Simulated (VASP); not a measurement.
# ZnSe in VASP: notebook, part 2 of 2

VASP 6.6.1.

### Step 3. Single point, PBE

INCAR reads:

```
PREC = Accurate
ENCUT = 520
EDIFF = 1E-7
ISMEAR = -1
SIGMA = 0.02
LREAL = F
LASPH = T
NELM = 60
ALGO = Normal
ISIF = 2
LWAVE = F
LCHARG = T
LDIPOL = T
IDIPOL = 3
DIPOL = 0.5 0.5 0.500
GGA = PE
LELF = T
LVHAR = T
LVACPOTAV = T
NBANDS = 46
```

KPOINTS reads:

```
regular mesh
0
Gamma
  6 5 1
```

POSCAR reads:

```
ZnSe
1.0
    4.0536314796      0.0000000000      0.0000000000
    0.0000000000      5.7327006153      0.0000000000
    0.0000000000      0.0000000000     22.0804000000
Zn Se
4 4
Direct
    0.0000000000      0.8257711952      0.3853862533
    0.5000000000      0.3982126266      0.4474400474
    0.0000000000      0.8982123966      0.5525599865
    0.5000000000      0.3257711051      0.6146137442
    0.5000000000      0.6300147852      0.3541778886
    0.0000000000      0.1460016692      0.4569942699
    0.5000000000      0.6460015185      0.5430057098
    0.0000000000      0.1300147035      0.6458220991
```

Potentials or basis: VASP PAW PBE potentials, release 64 (Zn, Se).

On the command line:

```bash
> cat potpaw_PBE.64/Zn/POTCAR potpaw_PBE.64/Se/POTCAR > POTCAR
> mpirun -np 1 vasp_std > vasp.out
```

OUTCAR:

```text
PREC = Accurate
   ENCUT = 520
   EDIFF = 1E-7
   ISMEAR = -1
   LREAL = F
   LASPH = T
   NELM = 60
   ISIF = 2
   GGA = PE

 ion  position               nearest neighbor table
   1  0.000  0.826  0.385-   5 2.42   5 2.42   6 2.42
   2  0.500  0.398  0.447-   5 2.45   6 2.50   6 2.50   7 2.54
   3  0.000  0.898  0.553-   8 2.45   7 2.50   7 2.50   6 2.54
   4  0.500  0.326  0.615-   8 2.42   8 2.42   7 2.42
   5  0.500  0.630  0.354-   1 2.42   1 2.42   2 2.45
   6  0.000  0.146  0.457-   1 2.42   2 2.50   2 2.50   3 2.54
   7  0.500  0.646  0.543-   4 2.42   3 2.50   3 2.50   2 2.54
   8  0.000  0.130  0.646-   4 2.42   4 2.42   3 2.45

  LATTYP: Found a simple orthorhombic cell.
 ALAT       =     4.0536314796
 B/A-ratio  =     1.4142135624
 C/A-ratio  =     5.4470664418

  Lattice vectors:

 A1 = (   4.0536314796,   0.0000000000,   0.0000000000)
 A2 = (   0.0000000000,   5.7327006153,   0.0000000000)
 A3 = (   0.0000000000,   0.0000000000,  22.0804000000)

Analysis of symmetry for initial positions (statically):
=====================================================================
 Subroutine PRICEL returns:
 Original cell was already a primitive cell.

 Routine SETGRP: Setting up the symmetry group for a
 simple orthorhombic supercell.

 Subroutine GETGRP returns: Found  4 space group operations
 (whereof  2 operations were pure point group operations)
 out of a pool of  8 trial point group operations.

The static configuration has the point symmetry C_1h.
 The point group associated with its full space group is C_2v.

Analysis of symmetry for dynamics (positions and initial velocities):
=====================================================================
 Subroutine PRICEL returns:
 Original cell was already a primitive cell.
[... 132 lines left out ...]
   LORBIT       =      0    0 simple, 1 ext, 2 COOP (PROOUT), +10 PAW based schemes
   GGA     = PE    functional components
   LHFCALC =     F    Hartree Fock is set to
   AEXX    =    0.0000 exact exchange contribution
   IVDW    =     0    specifies the selected vdW correction
   LEPSILON=     F    determine dielectric tensor
   LRPA    =     F    only Hartree local field effects (RPA)
 non-spin polarized calculation
  energy-cutoff  :      520.00
  volume of cell :      513.11
 maximum number of plane-waves:     13860
   NGX = 15   NGY = 21   NGZ = 83

 dipolmoment           0.000000      0.000000     -0.000000 electrons x Angstroem

 number of electron      72.0000017 magnetization

 dipolmoment           0.000000      0.000000      0.000002 electrons x Angstroem

 Free energy of the ion-electron system (eV)
  ---------------------------------------------------
  ext. energy  EPLUGINS =         0.00000000
  ---------------------------------------------------
  free energy    TOTEN  =       -23.24703249 eV

  energy without entropy =      -23.24703249  energy(sigma->0) =      -23.24703249

 E-fermi :  -2.7183     XC(G=0):  -3.9363

 val. band max:       -3.1601730352   @ k =   0.0000   0.0000   0.0000
 cond. band min:      -1.3107415240   @ k =   0.0000   0.0000   0.0000
 fundamental gap:      1.8494315112
 Fermi energy:        -2.7183356297

 k-point     1 :       0.0000    0.0000    0.0000
  band No.  band energies     occupation
      1     -15.9648      2.00000
      2     -15.4530      2.00000
      3     -15.0644      2.00000
      4     -15.0485      2.00000
      5      -9.5776      2.00000
      6      -9.5686      2.00000
[... 577 lines left out ...]
     45       3.7366      0.00000
     46       3.7366      0.00000

------------------------ aborting loop because EDIFF is reached ----------------------------------------

  FORCE on cell =-STRESS in cart. coord.  units (eV):
  Direction    XX          YY          ZZ          XY          YZ          ZX
  --------------------------------------------------------------------------------------
  -------------------------------------------------------------------------------------
  Total       -1.2718390     -0.3145944      0.1891039      0.0000000      0.0000000      0.0000000
  in kB       -3.9712960     -0.9823156      0.5904736      0.0000000      0.0000000      0.0000000
  external PRESSURE =      -1.4543793 kB  Pullay stress =       0.0000000 kB

 VOLUME and BASIS-vectors are now :
 -----------------------------------------------------------------------------
  energy-cutoff  :      520.00
  volume of cell :      513.11
      direct lattice vectors                 reciprocal lattice vectors
     4.053631480  0.000000000  0.000000000     0.246692381  0.000000000  0.000000000
     0.000000000  5.732700615  0.000000000     0.000000000  0.174437855  0.000000000
     0.000000000  0.000000000 22.080400000     0.000000000  0.000000000  0.045289035

 POSITION                                       TOTAL-FORCE (eV/Angst)
 -----------------------------------------------------------------------------------
      0.00000      4.73390      8.50948         0.000000      0.003173     -0.002140
      2.02682      2.28283      9.87966         0.000000     -0.000529      0.002859
      0.00000      5.14918     12.20075         0.000000     -0.000529     -0.002859
      2.02682      1.86755     13.57092         0.000000      0.003173      0.002140
      2.02682      3.61169      7.82039         0.000000     -0.009435     -0.030950
      0.00000      0.83698     10.09062         0.000000      0.006791      0.003447
      2.02682      3.70333     11.98978         0.000000      0.006791     -0.003447
      0.00000      0.74534     14.26001         0.000000     -0.009435      0.030950
 -----------------------------------------------------------------------------------
    total drift:                                0.000000     -0.002954      0.000258

  FREE ENERGIE OF THE ION-ELECTRON SYSTEM (eV)
  ---------------------------------------------------
  free  energy   TOTEN  =       -23.2470324932 eV

  energy  without entropy=      -23.2470324932  energy(sigma->0) =      -23.24703249

 vacuum level on the upper side and lower side of the slab         2.571         2.571
```

OSZICAR:

```text
N       E                     dE             d eps       ncg     rms          rms(c)
DAV:   1     0.469145933389E+03    0.46915E+03   -0.29165E+04  1120   0.134E+03
DAV:   2     0.328476441594E+02   -0.43630E+03   -0.42562E+03  1300   0.300E+02
DAV:   3    -0.224236575402E+02   -0.55271E+02   -0.54923E+02  1248   0.110E+02
DAV:   4    -0.246809457758E+02   -0.22573E+01   -0.22511E+01  1308   0.201E+01
[... 17 lines left out ...]
DAV:  22    -0.232470313445E+02   -0.44827E-06   -0.73584E-09   928   0.965E-04    0.107E-04
DAV:  23    -0.232470319598E+02   -0.61538E-06   -0.77637E-09   848   0.661E-04    0.112E-04
DAV:  24    -0.232470322571E+02   -0.29726E-06   -0.45312E-09   884   0.523E-04    0.133E-04
DAV:  25    -0.232470323964E+02   -0.13936E-06   -0.11436E-09   820   0.823E-04    0.454E-05
DAV:  26    -0.232470324932E+02   -0.96800E-07   -0.14917E-09   864   0.217E-04
   1 F= -.23247032E+02 E0= -.23247032E+02  d E =-.783524E-11
```

It took 16 min on 1 thread of Intel Xeon Platinum 8259CL at 2.50GHz (Skylake/Cascade Lake), shared host; peak memory 0.62 GiB.

What came out:

| Property | Result |
| --- | --- |
| Free energy | -23.2470 eV |
| Largest force | 0.032 eV/Å |
| Band gap on the k mesh | 1.85 eV |

Forces on the atoms (eV/Å):
```
Zn   0.000  0.003 -0.002
Zn   0.000 -0.001  0.003
Zn   0.000 -0.001 -0.003
Zn   0.000  0.003  0.002
Se   0.000 -0.009 -0.031
Se   0.000  0.007  0.003
Se   0.000  0.007 -0.003
Se   0.000 -0.009  0.031
```
